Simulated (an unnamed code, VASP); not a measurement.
# One calculation of TlCl, two programs

The input INCAR:

```
SYSTEM = TlCl
PREC = Accurate
ENCUT = 500
EDIFF = 1E-6
ISMEAR = 0
SIGMA = 0.01
LREAL = .FALSE.
LASPH = .TRUE.
NELM = 200
ALGO = Normal
ISIF = 2
LWAVE = .FALSE.
LCHARG = .FALSE.
MAGMOM = 0 0 0 0 0 0
LORBIT = 11
LSORBIT = .TRUE.
GGA_COMPAT = .FALSE.
LORBMOM = .TRUE.
GGA = CA
NBANDS = 32
```

File KPOINTS:

```
Automatic mesh
0
G
  6 6 6
  0 0 0
```

POSCAR

```
TlCl
1.0
    3.6938912584      0.0000000000      0.0000000000
    0.0000000000      3.6938912584      0.0000000000
    0.0000000000      0.0000000000      3.6938912584
Tl Cl
1 1
Direct
    0.0027071723      0.0027071723      0.0027071723
    0.5000000000      0.5000000000      0.5000000000
```

Input for the unnamed code:

```yaml
crystal:
  lattice:
    - [3.6938912584, 0.0, 0.0]
    - [0.0, 3.6938912584, 0.0]
    - [0.0, 0.0, 3.6938912584]
  atoms:
    - { symbol: Tl, position: [0.002707172275, 0.002707172275, 0.002707172275] }
    - { symbol: Cl, position: [0.5, 0.5, 0.5] }
kpoints:
  mp_grid: { grid: [6, 6, 6] }
scf:
  occupations: { method: fixed }
  convergence: { dr2_threshold: 1.0e-10 }
hamiltonian:
  xc: lda
  pseudopotentials: { kind: all_electron, lapw: { basis_error: 0.0005 } }
magnetization:
  noncollinear: true
  spin_orbit: true
output:
  forces: true
  stress: true
  eigenstates:
    kpoints:
      - [0.0, 0.0, 0.0]
      - [0.5, 0.5, 0.5]
      - [0.0, 0.0, 0.5]
      - [0.0, 0.5, 0.0]
      - [0.5, 0.0, 0.0]
      - [-0.5, -0.5, 0.0]
      - [-0.5, 0.0, -0.5]
      - [0.0, -0.5, -0.5]
  eigenvalues: true
```

Change from the starting cell: atom 1 moved by [0.01, 0.01, 0.01] A.

Alike in both runs: task single point; functional LDA; k mesh 6 × 6 × 6; non-collinear spin, spin-orbit coupling.

```csv
,VASP,unnamed code
version,VASP 6.6.1,unnamed code
potentials or method,"VASP PAW LDA potentials, release 64 (Tl_d, Cl), cutoff 500 eV",all-electron LAPW
occupations,"gaussian, width 0.01 eV",fixed
```

```csv
,VASP,unnamed code,unnamed code less VASP
pressure (GPa),-0.2,-0.2,-0.07
rms of the force components (eV/Å),0.004,0.003,-0.0006
```

LDA's correlation is that of Perdew and Zunger in VASP and of Perdew and Wang (1992) in the unnamed code. Atom by atom the forces differ by 0.001 eV/Å (rms over components). The unnamed code ran all-electron here, and VASP with PAW potentials.

Run times:

|  | unnamed code | VASP |
| --- | --- | --- |
| wall time | 122 s | not given |
| run on | 1 thread | 1 core |
| processor | Arm Neoverse V2 | AMD EPYC 9R45 (Zen 5) |
| launch command | `dft run input.yaml --threads 1 --pin off --max-ram 3072MiB --backend cpu --events-out ev --progress --plain --runs-dir out` | `mpirun -np 1 vasp_ncl > vasp.out` |

Each run was timed once on a shared host, so it is rough. A time includes anything else that the run computed. The unnamed code was a development build. These times show the scale of the cost.
